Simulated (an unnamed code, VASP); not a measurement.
One calculation of Nb, two programs

```
Nb
1.0
     2.72194    0.00000    0.00000
     0.00000    2.72194    0.00000
     0.00000    0.00000    2.72194
Nb
1
Cartesian
  0.0000 0.0000 0.0000
```

Alike in both runs: functional PBE; k mesh 16 × 16 × 16; occupations fermi-dirac, width 0.1 eV; no spin polarisation.

The unnamed code relaxed the structure, and its values are those at the end. VASP's run is a single point on that final structure, the one shown.

```csv
,VASP,unnamed code
version,VASP 6.6.1,unnamed code
potentials or method,"VASP PAW PBE potentials, release 64 (Nb_sv)","PAW with the unnamed code's default frozen-core files, scalar-relativistic"
plane-wave cutoff (eV),500,420
valence electrons in the cell,13,13
```

|  | VASP | unnamed code | unnamed code less VASP |
| --- | --- | --- | --- |
| pressure (GPa) | -0.2 | 0.0 | +0.22 |

The functional is the same, so the differences come from potentials, cutoffs and numerics.

How long it took:

- unnamed code: 8.7 s of wall time on 1 thread of an Arm Neoverse V1, started by `dft run input.yaml --threads 1 --pin off --max-ram 2048MiB --backend cpu --events-out ev --progress --plain --runs-dir out`.

Each time is that of a single run on a host shared with other jobs, which can slow it. The unnamed code's time covers its whole relaxation, of 5 steps. The unnamed code was a development build.
